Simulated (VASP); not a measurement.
BeBr:

```
Be Br
1.0
     3.48842    0.00000    0.00000
     0.00000    3.48842    0.00000
     0.00000    0.00000    3.48842
Be Br
1 1
Cartesian
  0.0000 0.0000 0.0000
  1.7442 1.7442 1.7442
```

```yaml
Program: VASP 6.6.1
Task: relaxation of cell and atoms
Functional: PBE
Potentials_or_basis: VASP PAW PBE potentials, release 64 (Be, Br)
Cutoff: 600 eV
k_mesh: 5 × 5 × 5
Occupations: fermi-dirac, width 0.005 eV
Spin: no spin polarisation
```

At the start: pressure -4.1 GPa; volume 21.23 Å³/atom.

Task: Where does the relaxation end?

Result: Over 6 steps the energy falls by 79.7 meV/atom and the volume is 16.88 Å³/atom (-20.5 %); space group Pm-3m (No. 221, to 0.1 Å) before and after.

The path:
```csv
step,energy change (eV),largest force (eV/Å),pressure (GPa),volume (Å³)
1,0.0000,0.0000,-4.09,42.45
2,-0.0613,0.0000,-1.81,39.21
3,-0.0966,0.0000,-4.75,37.55
4,-0.1573,0.0000,-1.04,34.37
5,-0.1594,0.0000,0.21,33.60
6,-0.1594,0.0000,-0.07,33.76
```

Final structure:
```cif
data_structure
_symmetry_space_group_name_H-M 'P 1'
_symmetry_Int_Tables_number 1
_cell_length_a 3.2321
_cell_length_b 3.2321
_cell_length_c 3.2321
_cell_angle_alpha 90.000
_cell_angle_beta 90.000
_cell_angle_gamma 90.000
_cell_volume 33.76
loop_
_atom_site_label
_atom_site_type_symbol
_atom_site_fract_x
_atom_site_fract_y
_atom_site_fract_z
_atom_site_occupancy
Be1 Be 0.00000 0.00000 0.00000 1
Br1 Br 0.50000 0.50000 0.50000 1
```

Caveat: the k points lie up to 0.39 Å⁻¹ apart in the final cell, too coarse for converged energies and pressures of a metal; the volume moved by over 15 % at a fixed basis, so the end points are rough; an odd number of electrons without spin polarisation forces a metal; a magnetic or distorted state may lie lower.

The PBE cell relaxation behind this (2 atoms in its input) needed 25 s of wall time on one MPI rank of Intel Xeon 8481C. Launch command: `mpirun -np 1 vasp_std > vasp.out`. The host was shared with other jobs, which can slow a run.
